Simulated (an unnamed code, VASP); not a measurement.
**One calculation of Zr4H, two programs**

```
Zr H
1.0
     4.06631    0.00000    0.00000
     0.00000    4.06631    0.00000
     0.00000    0.00000    4.06631
Zr H
4 1
Direct
  0.00000 0.50000 0.50000
  0.50000 0.50000 0.00000
  0.50000 0.00000 0.50000
  0.00000 0.00000 0.00000
  0.50000 0.50000 0.50000
```

Change from the starting cell: species swapped into the Fe4N type (Pm-3m, No. 221).

Alike in both runs: task relaxation of cell and atoms; functional PBE; k mesh 4 × 4 × 4; occupations gaussian, width 0.1 eV; no spin polarisation.

```csv
,VASP,unnamed code
version,VASP 6.6.1,unnamed code
potentials or method,"VASP PAW PBE potentials, release 64 (Zr_sv, H), cutoff 600 eV","scalar-relativistic, plane waves, PAW"
valence electrons in the cell,49,49
```

```csv
,VASP,unnamed code,unnamed code less VASP
"gap on the k mesh at the Fermi level, each at its own relaxed structure (eV)",none,none,-
relaxed volume (Å³/atom),18.84,18.75,-0.087
relaxed length of the cell vector where the two differ most in proportion (Å),4.550,4.543,-0.0070
```

A gap of «none» marks a metal or a gap that the smearing closes.

The k mesh is coarse, so the values compare programs but aren't converged. Noted on VASP's run: the volume moved by over 15 %.

How long it took:

- unnamed code: 9 s of wall time on 1 thread of an Arm Neoverse V1, started by `dft run input.yaml --threads 1 --pin off --max-ram 2560MiB --backend cpu --events-out ev --progress --plain --runs-dir out`.

Each time is that of a single run on a host shared with other jobs, which can slow it. The unnamed code's time covers its whole relaxation, of 6 steps. The unnamed code was a development build.
